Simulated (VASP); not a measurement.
## CdTe: single point with PBE

Crystal: CdTe.

```
Cd Te
1.0
     0.00000    3.30981    3.30981
     3.30981    0.00000    3.30981
     3.30981    3.30981    0.00000
Cd Te
1 1
Direct
  0.00000 0.00000 0.00000
  0.25000 0.25000 0.25000
```

```yaml
Program: VASP 6.6.1
Task: single point
Functional: PBE
Potentials_or_basis: VASP PAW PBE potentials, release 64 (Cd, Te)
Cutoff: 500 eV
k_mesh: 6 × 6 × 6
Occupations: gaussian, width 0.02 eV
Spin: no spin polarisation
Dipole_correction: no
Further_INCAR_settings: ALGO = Normal; EDIFF = 1e-06; NBANDS = 16
```

```
Pressure               : 0.1 GPa
Band gap on the k mesh : 0.58 eV
```

Levels at points of the mesh, in eV from the valence-band top:
```csv
k point,band 7,band 8,band 9,band 10,band 11,band 12
"(0.00, 0.00, 0.00)",0.00,0.00,0.00,0.58,4.64,4.64
"(0.50, 0.00, 0.00)",-4.08,-0.69,-0.69,1.75,5.21,5.21
"(0.50, 0.50, 0.00)",-4.01,-1.66,-1.66,2.67,2.74,8.51
```

It took 12 s on 1 thread of Intel Xeon 8481C, on a shared host, peak memory 0.21 GiB.

Caveat: semilocal functionals underestimate gaps, and a narrow one can read as zero; spin-orbit coupling is left out, which moves the levels of the heavy elements.
